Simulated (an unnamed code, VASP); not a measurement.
# TiSi2: VASP beside the unnamed code

```
Ti Si
1.0
     0.00000    4.13168    4.27566
     2.39443    0.00000    4.27566
     2.39443    4.13168    0.00000
Ti Si
2 4
Direct
  0.75000 0.75000 0.75000
  0.50000 0.50000 0.50000
  0.08300 0.41700 0.08300
  0.41700 0.08300 0.41700
  0.16700 0.83300 0.16700
  0.83300 0.16700 0.83300
```

Change from the starting cell: volume scaled by 1.01, crystal datasets.

Alike in both runs: task electric field gradients; functional PBE; k mesh 8 × 8 × 8; occupations fermi-dirac, width 0.08 eV; no spin polarisation.

|  | VASP | unnamed code |
| --- | --- | --- |
| version | VASP 6.6.1 | unnamed code |
| potentials or method | VASP PAW PBE potentials, release 64 (Ti_sv, Si), cutoff 520 eV | all-electron PAW with datasets made for the crystal, scalar-relativistic |

VASP gave:

| Property | Result |
| --- | --- |
| pressure (GPa) | 0.8 |
| traceless stress, the component that is largest in VASP (GPa) | 0.66 |
| rms of the force components (eV/Å) | 0.094 |
| size of Vzz on the site where it differs most (V/Å²) | 10.3 |

Q: Estimate the unnamed code's values.

A: Pressure (GPa): 0.8; traceless stress, the component that is largest in VASP (GPa): 0.67; rms of the force components (eV/Å): 0.094; size of Vzz on the site where it differs most (V/Å²): 11.2.

Atom by atom the forces differ by 0.000 eV/Å (rms over components). The unnamed code ran all-electron here, and VASP with PAW potentials.

Time and hardware:

|  | VASP | unnamed code |
| --- | --- | --- |
| wall time | not given | 12 s |
| run on | 1 core | 2 threads |
| processor | Intel Xeon Platinum 8488C (Sapphire Rapids) | Intel Xeon 6975P-C (Granite Rapids) |
| launch command | `mpirun -np 1 vasp_std > vasp.out` | `dft run input.yaml --threads 2 --pin off --max-ram 6144MiB --backend cpu --events-out ev --progress --plain --runs-dir out` |

Each time is that of a single run on a shared host, so it is rough. A time includes anything else that the run computed. The unnamed code was a development build.
